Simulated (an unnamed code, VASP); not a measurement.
One calculation of Ti2Co, two programs

Contents of INCAR:

```
SYSTEM = Ti2Co
PREC     = Accurate       ! precision mode
ENCUT    = 520            ! plane-wave cutoff, eV
EDIFF    = 1E-7           ! SCF threshold, eV
ISMEAR   = 0              ! smearing method
SIGMA    = 0.1            ! smearing width, eV
LREAL    = .FALSE.        ! projectors in reciprocal space
LASPH    = .TRUE.         ! aspherical terms in the spheres
NELM     = 150            ! most SCF steps
ALGO     = Normal         ! electronic algorithm
ISIF     = 2              ! what is computed and relaxed
LWAVE    = .FALSE.        ! write WAVECAR
LCHARG   = .TRUE.         ! write CHGCAR
ISPIN    = 2              ! spin polarisation
MAGMOM   = 0 0 0 0 1.11 1.11 ! initial moments
LORBIT   = 11             ! projections on sites
LMAXMIX  = 4              ! l up to which the mixer works
GGA      = PS             ! functional
LELF     = .TRUE.         ! ELF
LVHAR    = .TRUE.       
NBANDS   = 46             ! bands
```

The input KPOINTS:

```
regular mesh
0
G
  10 10 10
  0 0 0
```

The input POSCAR:

```
Ti2Co
1.0
    0.0000000000      3.3848277204      3.3848277204
    3.3848277204      0.0000000000      3.3848277204
    3.3848277204      3.3848277204      0.0000000000
Ti Co
4 2
Direct
    0.1250000000      0.1250000000      0.1250000000
    0.6250000000      0.1250000000      0.1250000000
    0.1250000000      0.1250000000      0.6250000000
    0.1250000000      0.6250000000      0.1250000000
    0.5000000000      0.5000000000      0.5000000000
    0.7500000000      0.7500000000      0.7500000000
```

Input for the unnamed code:

```yaml
crystal:
  lattice:
    - [0.0, 3.3848277204, 3.3848277204]
    - [3.3848277204, 0.0, 3.3848277204]
    - [3.3848277204, 3.3848277204, 0.0]
  atoms:
    - { symbol: Ti, position: [0.125, 0.125, 0.125] }
    - { symbol: Ti, position: [0.625, 0.125, 0.125] }
    - { symbol: Ti, position: [0.125, 0.125, 0.625] }
    - { symbol: Ti, position: [0.125, 0.625, 0.125] }
    - { symbol: Co, position: [0.5, 0.5, 0.5], spin: 1.11 }
    - { symbol: Co, position: [0.75, 0.75, 0.75], spin: 1.11 }
basis:
  ecutwfc: 420
kpoints:
  mp_grid: { grid: [10, 10, 10] }
hamiltonian:
  xc: pbesol
scf:
  occupations: { method: gaussian, width: 0.1 }
output:
  forces: true
  stress: true
  eigenvalues: true
  populations: true
magnetization:
  spin_polarized: true
```

Change from the starting cell: equal strain along all axes, cell held, atoms relaxed: -3.0 %.

Alike in both runs: task single point; functional PBEsol; k mesh 10 × 10 × 10; occupations gaussian, width 0.1 eV; collinear spin.

```csv
,VASP,unnamed code
version,VASP 6.6.1,unnamed code
potentials or method,"VASP PAW PBE potentials, release 64 (Ti_sv, Co)","scalar-relativistic, plane waves, PAW"
plane-wave cutoff (eV),520,420
valence electrons in the cell,66,82
```

```tsv
	VASP	unnamed code	unnamed code less VASP
gap on the k mesh at the Fermi level (eV)	none	none	-
pressure (GPa)	12.8	12.9	+0.06
net moment per atom (μB)	0.21	0.21	+0.002
size of the moment on the site where the two differ most (μB)	0.58	0.61	+0.024
```

VASP's potentials were made for PBE, not for PBEsol. Site moments also hang on the region over which each program counts them. A gap of «none» marks a metal or a gap that the smearing closes. The functional is the same, so the differences come from potentials, cutoffs and numerics. VASP's potentials hold 66 valence electrons a cell and the unnamed code's 82, so a difference there can come from the potentials and not from the codes.

Run times:

- unnamed code: 44 s of wall time on 1 thread of an Intel Xeon at 2.7 GHz, started by `dft run input.yaml --threads 1 --pin off --max-ram 2560MiB --backend cpu --events-out ev --progress --plain --runs-dir out`.

Each run was timed once on a host shared with other jobs, which can slow it. A run may also have computed things that aren't shown. The unnamed code was a development build. These times show the scale of the cost.
